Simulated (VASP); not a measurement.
# Ge (Cmcm) in VASP: further runs

The runs below take Ge through single point, with PBEsol.

All numbers are computed with VASP 6.6.1; they aren't measurements. Logs are shortened: lines on timing, memory, paths and dates and some standing lists are left out, and cuts for length are marked.

**1. The cell of the first run**

The structure is orthorhombic, space group Cmcm (No. 63). The conventional cell has a = 3.997 Å, b = 6.784 Å, c = 6.596 Å, α = 90.00°, β = 90.00°, γ = 90.00°. Within 3.2 Å of Ge (site symmetry m) lie 4 Ge at 2.41 to 2.47 Å.

**2. Single point, PBEsol (strain -0.0200 x Voigt [0, 1, 0, 0, 0, 0])**

Contents of INCAR:

```
PREC = Accurate
ENCUT = 520
EDIFF = 1E-6
ISMEAR = 0
SIGMA = 0.15
LREAL = F
LASPH = T
NELM = 60
ALGO = Normal
ISIF = 2
LWAVE = F
LCHARG = F
GGA = PS
NBANDS = 36
```

Contents of KPOINTS:

```
regular mesh
0
Gamma
  12 12 8
```

Contents of POSCAR:

```
Ge
1.0
    3.9969678618      0.0000000000      0.0000000000
   -1.9984839309      3.3922461923      0.0000000000
    0.0000000000      0.0000000000      6.5963651449
Ge
4
Direct
    0.6666666667      0.3333333333      0.0629118567
    0.3333333333      0.6666666667      0.5629118567
    0.6666666667      0.3333333333      0.4370881433
    0.3333333333      0.6666666667      0.9370881433
```

Potentials or basis: VASP PAW PBE potentials, release 64 (Ge_d).

The run is started by

```sh
> cat potpaw_PBE.64/Ge_d/POTCAR > POTCAR
> mpirun -np 1 vasp_std > vasp.out
```

OUTCAR:

```text
PREC = Accurate
   ENCUT = 520
   EDIFF = 1E-6
   ISMEAR = 0
   LREAL = F
   LASPH = T
   NELM = 60
   ISIF = 2
   GGA = PS

 ion  position               nearest neighbor table
   1  0.667  0.333  0.063-   4 2.41   4 2.44   4 2.44   3 2.47
   2  0.333  0.667  0.563-   3 2.41   3 2.44   3 2.44   4 2.47
   3  0.667  0.333  0.437-   2 2.41   2 2.44   2 2.44   1 2.47
   4  0.333  0.667  0.937-   1 2.41   1 2.44   1 2.44   2 2.47

  Warning from LATTYP: Monoclinic adjustment (A1->A3, A2->A1, A3->A2)!
  LATTYP: Found a base centered orthorhombic cell.
 ALAT       =     3.9969678618
 B/A-ratio  =     1.6974097914
 C/A-ratio  =     1.6503423027

  Lattice vectors:

 A1 = (   1.9984839309,  -3.3922461923,   0.0000000000)
 A2 = (   1.9984839309,   3.3922461923,   0.0000000000)
 A3 = (   0.0000000000,   0.0000000000,   6.5963651449)

Analysis of symmetry for initial positions (statically):
=====================================================================
 Subroutine PRICEL returns:
 Original cell was already a primitive cell.

 Routine SETGRP: Setting up the symmetry group for a
 base centered orthorhombic supercell.

 Subroutine GETGRP returns: Found  8 space group operations
 (whereof  4 operations were pure point group operations)
 out of a pool of  8 trial point group operations.

The static configuration has the point symmetry C_2h.
 The point group associated with its full space group is D_2h.

Analysis of symmetry for dynamics (positions and initial velocities):
=====================================================================
 Subroutine PRICEL returns:
 Original cell was already a primitive cell.

 Routine SETGRP: Setting up the symmetry group for a
 base centered orthorhombic supercell.

 Subroutine GETGRP returns: Found  8 space group operations
 (whereof  4 operations were pure point group operations)
 out of a pool of  8 trial point group operations.

The dynamic configuration has the point symmetry C_2h.
 The point group associated with its full space group is D_2h.

 Subroutine INISYM returns: Found  8 space group operations
 (whereof  4 operations are pure point group operations),
 and found     1 'primitive' translations

----------------------------------------------------------------------------------------

                                     Primitive cell

  volume of cell :      89.4381

  direct lattice vectors                    reciprocal lattice vectors
     3.996967862  0.000000000  0.000000000     0.250189652  0.147394962  0.000000000
    -1.998483931  3.392246192  0.000000000     0.000000000  0.294789925  0.000000000
     0.000000000  0.000000000  6.596365145     0.000000000  0.000000000  0.151598642

  length of vectors
     3.996967862  3.937165510  6.596365145     0.290379299  0.294789925  0.151598642

  position of ions in fractional coordinates (direct lattice)
     0.666666667  0.333333333  0.062911857
     0.333333333  0.666666667  0.562911857
     0.666666667  0.333333333  0.437088143
     0.333333333  0.666666667  0.937088143

  ion indices of the primitive-cell ions
   primitive index   ion index
                 1           1
                 2           2
                 3           3
                 4           4

----------------------------------------------------------------------------------------

 KPOINTS: regular mesh

Automatic generation of k-mesh.
 Grid dimensions read from file:
 generate k-points for:   12   12    8

 Generating k-lattice:

  Cartesian coordinates                     Fractional coordinates (reciprocal lattice)
     0.020849138  0.012282914  0.000000000     0.083333333  0.000000000  0.000000000
     0.000000000  0.024565827  0.000000000     0.000000000  0.083333333  0.000000000
     0.000000000  0.000000000  0.018949830     0.000000000  0.000000000  0.125000000

  Length of vectors
     0.024198275  0.024565827  0.018949830

  Shift w.r.t. Gamma in fractional coordinates (k-lattice)
     0.000000000  0.000000000  0.000000000

 Subroutine IBZKPT returns following result:
 ===========================================

 Found    215 irreducible k-points:

 Following reciprocal coordinates:
            Coordinates               Weight
  0.000000  0.000000  0.000000      1.000000
  0.083333 -0.000000  0.000000      4.000000
  0.166667 -0.000000  0.000000      4.000000
  0.250000  0.000000  0.000000      4.000000
  0.333333 -0.000000  0.000000      4.000000
  0.416667 -0.000000  0.000000      4.000000
[... 16 lines left out ...]
  0.333333  0.166667  0.000000      4.000000
  0.416667  0.166667  0.000000      4.000000
 [... further k-points ...]
   k-points           NKPTS =    215   k-points in BZ     NKDIM =    215   number of bands    NBANDS=     36
   number of dos      NEDOS =    301   number of ions     NIONS =      4
   total plane-waves  NPLWV =  45000
   dimension x,y,z NGX =    30 NGY =   30 NGZ =   50
   dimension x,y,z NGXF=    60 NGYF=   60 NGZF=  100
   ions per type =               4
   NGX,Y,Z   is equivalent  to a cutoff of  12.48, 12.67, 12.60 a.u.
   NGXF,Y,Z  is equivalent  to a cutoff of  24.96, 25.33, 25.20 a.u.
 SYSTEM =  unknown system
   PREC   = accura    normal or accurate (medium, high low for compatibility)
   ISTART =      0    job   : 0-new  1-cont  2-samecut
   ICHARG =      2    charge: 1-file 2-atom 10-const
   ISPIN  =      1    spin polarized calculation?
   LNONCOLLINEAR =      F non collinear calculations
   LSORBIT =      F    spin-orbit coupling
   LASPH  =      T    aspherical Exc in radial PAW
   ENCUT  =  520.0 eV  38.22 Ry    6.18 a.u.   7.43  7.32 12.26*2*pi/ulx,y,z
   NELM   =     60;   NELMIN=  2; NELMDL= -5     # of ELM steps
   EDIFF  = 0.1E-05   stopping-criterion for ELM
   LREAL  =      F    real-space projection
   EDIFFG = 0.1E-04   stopping-criterion for IOM
   NSW    =      0    number of steps for IOM
   IBRION =     -1    ionic relax: 0-MD 1-quasi-New 2-CG
   NFREE  =      0    steps in history (QN), initial steepest desc. (CG)
   ISIF   =      2    stress and relaxation
   ISYM   =      2    0-nonsym 1-usesym 2-fastsym
   POTIM  = 0.5000    time-step for ionic-motion
   TEBEG  =    0.0;   TEEND  =   0.0 temperature during run
   PSTRESS=    0.0 pullay stress
   NELECT =      56.0000    total number of electrons
   NUPDOWN=      -1.0000    fix difference up-down
   EMIN   =  10.00;   EMAX   =-10.00  energy-range for DOS
   EFERMI =   0.00;   METHOD = LEGACY
   ISMEAR =     0;   SIGMA  =   0.15  broadening in eV -4-tet -1-fermi 0-gaus
   EFERMI_NEDOS =   21; number of points for ismear=-14 and -15
   IALGO  =     38    algorithm
   IMIX   =      4    mixing-type and parameters
     AMIX     =   0.40;   BMIX     =  1.00
     AMIX_MAG =   1.60;   BMIX_MAG =  1.00
  volume/ion in A,a.u.               =      22.36       150.89
  Fermi-wavevector in a.u.,A,eV,Ry     =   1.400544  2.646643 26.688129  1.961522
  Thomas-Fermi vector in A             =   2.523494
   LORBIT       =      0    0 simple, 1 ext, 2 COOP (PROOUT), +10 PAW based schemes
   GGA     = PS    functional components
   LHFCALC =     F    Hartree Fock is set to
   AEXX    =    0.0000 exact exchange contribution
   IVDW    =     0    specifies the selected vdW correction
   LEPSILON=     F    determine dielectric tensor
   LRPA    =     F    only Hartree local field effects (RPA)
 non-spin polarized calculation
 Gauss-broadening in eV      SIGMA  =   0.15
  energy-cutoff  :      520.00
  volume of cell :       89.44
 maximum number of plane-waves:      2439
 NGX is ok and might be reduce to    30

 number of electron      56.0000038 magnetization

 Free energy of the ion-electron system (eV)
  ---------------------------------------------------
  ext. energy  EPLUGINS =         0.00000000
  ---------------------------------------------------
  free energy    TOTEN  =       -19.66604027 eV

  energy without entropy =      -19.66430949  energy(sigma->0) =      -19.66517488

 E-fermi :   5.0982     XC(G=0): -10.1838

 val. band max:        5.0750327454   @ k =   0.0000   0.0000   0.1250
 cond. band min:       5.1047054494   @ k =   0.0000   0.0000   0.1250
 fundamental gap:      0.0296727040
 Fermi energy:         5.0981966787

 k-point     1 :       0.0000    0.0000    0.0000
  band No.  band energies     occupation
      1     -19.8521      2.00000
      2     -19.8363      2.00000
      3     -19.8141      2.00000
      4     -19.7965      2.00000
      5     -19.7935      2.00000
      6     -19.7840      2.00000
[... 28 lines left out ...]
     35       9.7398      0.00000
     36      11.0451      0.00000

 k-point     2 :       0.0833   -0.0000    0.0000
  band No.  band energies     occupation
      1     -19.8542      2.00000
      2     -19.8404      2.00000
      3     -19.8157      2.00000
      4     -19.7996      2.00000
      5     -19.7974      2.00000
      6     -19.7785      2.00000
[... 28 lines left out ...]
     35      10.0025      0.00000
     36      11.5038      0.00000

 k-point     3 :       0.1667   -0.0000    0.0000
  band No.  band energies     occupation
      1     -19.8587      2.00000
      2     -19.8471      2.00000
      3     -19.8198      2.00000
      4     -19.8097      2.00000
      5     -19.7982      2.00000
      6     -19.7697      2.00000
[... 28 lines left out ...]
     35      10.7140      0.00000
     36      10.8218      0.00000
[... 742 lines left out ...]
 k-point    23 :       0.3333    0.1667    0.0000
  band No.  band energies     occupation
      1     -19.8650      2.00000
      2     -19.8548      2.00000
      3     -19.8412      2.00000
      4     -19.8399      2.00000
      5     -19.7604      2.00000
      6     -19.7334      2.00000
[... 28 lines left out ...]
     35      11.5468      0.00000
     36      12.5298      0.00000

 k-point    24 :       0.4167    0.1667    0.0000
  band No.  band energies     occupation
      1     -19.8672      2.00000
      2     -19.8515      2.00000
      3     -19.8455      2.00000
      4     -19.8430      2.00000
      5     -19.7501      2.00000
      6     -19.7290      2.00000
[... 28 lines left out ...]
     35      12.3445      0.00000
     36      12.8459      0.00000

 [... further k-points ...]

------------------------ aborting loop because EDIFF is reached ----------------------------------------

  FORCE on cell =-STRESS in cart. coord.  units (eV):
  Direction    XX          YY          ZZ          XY          YZ          ZX
  --------------------------------------------------------------------------------------
  -------------------------------------------------------------------------------------
  Total        0.2515858      1.9106093      0.0307835      0.0000000     -0.0000000      0.0000000
  in kB        4.5068600     34.2262841      0.5514502      0.0000000     -0.0000000      0.0000000
  external PRESSURE =      13.0948648 kB  Pullay stress =       0.0000000 kB

 VOLUME and BASIS-vectors are now :
 -----------------------------------------------------------------------------
  energy-cutoff  :      520.00
  volume of cell :       89.44
      direct lattice vectors                 reciprocal lattice vectors
     3.996967862  0.000000000  0.000000000     0.250189652  0.147394962  0.000000000
    -1.998483931  3.392246192  0.000000000     0.000000000  0.294789925  0.000000000
     0.000000000  0.000000000  6.596365145     0.000000000  0.000000000  0.151598642

 POSITION                                       TOTAL-FORCE (eV/Angst)
 -----------------------------------------------------------------------------------
      1.99848      1.13075      0.41499        -0.000000      0.168880      0.105314
     -0.00000      2.26150      3.71317         0.000000     -0.168880      0.105314
      1.99848      1.13075      2.88319        -0.000000      0.168880     -0.105314
     -0.00000      2.26150      6.18138         0.000000     -0.168880     -0.105314
 -----------------------------------------------------------------------------------
    total drift:                               -0.000000      0.000000     -0.000000

  FREE ENERGIE OF THE ION-ELECTRON SYSTEM (eV)
  ---------------------------------------------------
  free  energy   TOTEN  =       -19.6660402736 eV

  energy  without entropy=      -19.6643094872  energy(sigma->0) =      -19.66517488
```

Run time: 5.5 min. Hardware: 1 thread of Intel Xeon Platinum 8488C (Sapphire Rapids), shared host; peak memory 0.55 GiB.

What came out:

```
Free energy            : -19.6660 eV
Pressure               : 1.3 GPa
Largest force          : 0.199 eV/Å
Band gap on the k mesh : zero (bands 28 and 29 overlap by 0.02 eV)
```

Forces on the atoms (eV/Å):
```
Ge   0.000  0.169  0.105
Ge   0.000 -0.169  0.105
Ge   0.000  0.169 -0.105
Ge   0.000 -0.169 -0.105
```

Caveat: the cell differs from its parent crystal (strain -0.0200 x Voigt [0, 1, 0, 0, 0, 0]); semilocal functionals underestimate gaps, and a narrow one can read as zero; the PAW data sets were made with another functional, which shifts forces and pressure a little.

**3. Single point, PBEsol (strain -0.0150 x Voigt [0, 1, 0, 0, 0, 0])**

Contents of INCAR:

```
ALGO = Normal ; EDIFF = 1E-7
ENCUT = 520 ; GGA = PS
ISIF = 2 ; ISMEAR = 0
LASPH = T ; LCHARG = F
LREAL = F ; LWAVE = F
NBANDS = 36 ; NELM = 80
PREC = Accurate ; SIGMA = 0.15
```

Contents of KPOINTS:

```
k-points
0
Gamma
  12 12 8
```

Edit POSCAR of step 2 so:

```diff
@@ -3,3 +3,3 @@
     3.9969678618      0.0000000000      0.0000000000
-   -1.9984839309      3.3922461923      0.0000000000
+   -1.9984839309      3.4095535708      0.0000000000
     0.0000000000      0.0000000000      6.5963651449
```

Potentials or basis: VASP PAW PBE potentials, release 64 (Ge_d).

The run is started by

```sh
> cat potpaw_PBE.64/Ge_d/POTCAR > POTCAR
> mpirun -np 1 vasp_std > vasp.out
```

It took 5.4 min on 1 thread of Intel Xeon Platinum 8488C (Sapphire Rapids), shared host; peak memory 0.55 GiB.

It converged, with:

| Quantity | Value |
| --- | --- |
| Free energy | -19.6747 eV |
| Pressure | 1.0 GPa |
| Largest force | 0.144 eV/Å |
| Band gap on the k mesh | zero (bands 28 and 29 overlap by 0.03 eV) |

Forces in eV/Å, atoms in the order of the input:
```
Ge   0.000  0.122  0.076
Ge   0.000 -0.122  0.076
Ge   0.000  0.122 -0.076
Ge   0.000 -0.122 -0.076
```

Stress tensor (GPa, compression positive):
```
0.37 0.00 0.00
0.00 2.56 0.00
0.00 0.00 0.07
```

Levels at points of the mesh, in eV from the Fermi level:
```csv
k point,band 24,band 25,band 26,band 27,band 28,band 29,band 30,band 31,band 32,band 33
"(0.00, 0.00, 0.00)",-1.56,-1.50,-0.23,-0.09,0.02,0.04,0.09,2.15,2.31,2.62
"(0.50, 0.00, 0.00)",-6.87,-4.75,-3.13,-2.94,-1.50,0.47,1.63,3.42,3.70,4.16
"(0.00, 0.50, 0.00)",-6.94,-4.71,-3.25,-2.95,-1.63,0.32,1.46,3.40,3.58,4.24
"(0.00, 0.00, 0.50)",-4.93,-0.93,-0.93,-0.88,-0.88,0.68,0.68,3.25,3.25,3.41
"(0.50, 0.00, 0.50)",-8.00,-2.69,-2.69,-2.46,-2.46,0.44,0.44,1.98,1.98,6.10
"(0.00, 0.50, 0.50)",-8.04,-2.66,-2.66,-2.59,-2.59,0.34,0.34,1.95,1.95,6.01
```

Caveat: the cell differs from its parent crystal (strain -0.0150 x Voigt [0, 1, 0, 0, 0, 0]); semilocal functionals underestimate gaps, and a narrow one can read as zero; the PAW data sets were made with another functional, which shifts forces and pressure a little.

The gap in the log of VASP goes by the Fermi energy; the results here count the filled bands.